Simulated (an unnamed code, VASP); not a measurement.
One calculation of Ti, two programs

File INCAR:

```
SYSTEM = Ti
PREC = Accurate
ENCUT = 520
EDIFF = 1E-6
ISMEAR = 0
SIGMA = 0.15
LREAL = .False.
LASPH = .True.
NELM = 60
ALGO = Fast
ISIF = 2
LWAVE = .False.
LCHARG = .True.
GGA = PS
LELF = .True.
LVHAR = .True.
NBANDS = 12
```

Contents of KPOINTS:

```
regular mesh
0
Gamma
  26 26 26
  0 0 0
```

File POSCAR:

```
Ti
1.0
    0.0000000000      2.0279211513      1.9975023340
    2.0279211513      0.0000000000      1.9975023340
    2.0279211513      2.0279211513      0.0000000000
Ti
1
Direct
    0.0000000000      0.0000000000      0.0000000000
```

Input for the unnamed code:

```yaml
crystal:
  lattice:
    - [0.0, 2.0279211513, 1.997502334]
    - [2.0279211513, 0.0, 1.997502334]
    - [2.0279211513, 2.0279211513, 0.0]
  atoms:
    - { symbol: Ti, position: [0.0, 0.0, 0.0] }
basis:
  ecutwfc: 420
kpoints:
  mp_grid: { grid: [26, 26, 26] }
hamiltonian:
  xc: pbesol
scf:
  occupations: { method: gaussian, width: 0.15 }
output:
  forces: true
  stress: true
  eigenvalues: true
```

Change from the starting cell: strain -0.0150 x Voigt [0, 0, 1, 0, 0, 0], atoms carried along.

Alike in both runs: task single point; functional PBEsol; k mesh 26 × 26 × 26; occupations gaussian, width 0.15 eV; no spin polarisation.

|  | VASP | unnamed code |
| --- | --- | --- |
| version | VASP 6.6.1 | unnamed code |
| potentials or method | VASP PAW PBE potentials, release 64 (Ti_sv) | scalar-relativistic, plane waves, PAW |
| plane-wave cutoff (eV) | 520 | 420 |
| valence electrons in the cell | 12 | 12 |

The unnamed code gave:

| Property | Result |
| --- | --- |
| gap on the k mesh at the Fermi level (eV) | none |
| pressure (GPa) | 1.8 |
| traceless stress, the component that is largest in VASP (GPa) | 0.35 |

Which values does VASP return?

gap on the k mesh at the Fermi level (eV): none; pressure (GPa): 1.5; traceless stress, the component that is largest in VASP (GPa): 0.36.

VASP's potentials were made for PBE, not for PBEsol. A gap of «none» marks a metal or a gap that the smearing closes.

How long it took:

- unnamed code: 29 s of wall time on 1 thread of an Intel Xeon at 2.5 GHz (Skylake/Cascade Lake), started by `dft run input.yaml --threads 1 --pin off --max-ram 2560MiB --backend cpu --events-out ev --progress --plain --runs-dir out`.

Each run was timed once on a host shared with other jobs, which can slow it. A time includes anything else that the run computed. The unnamed code was a development build. These times show the scale of the cost.
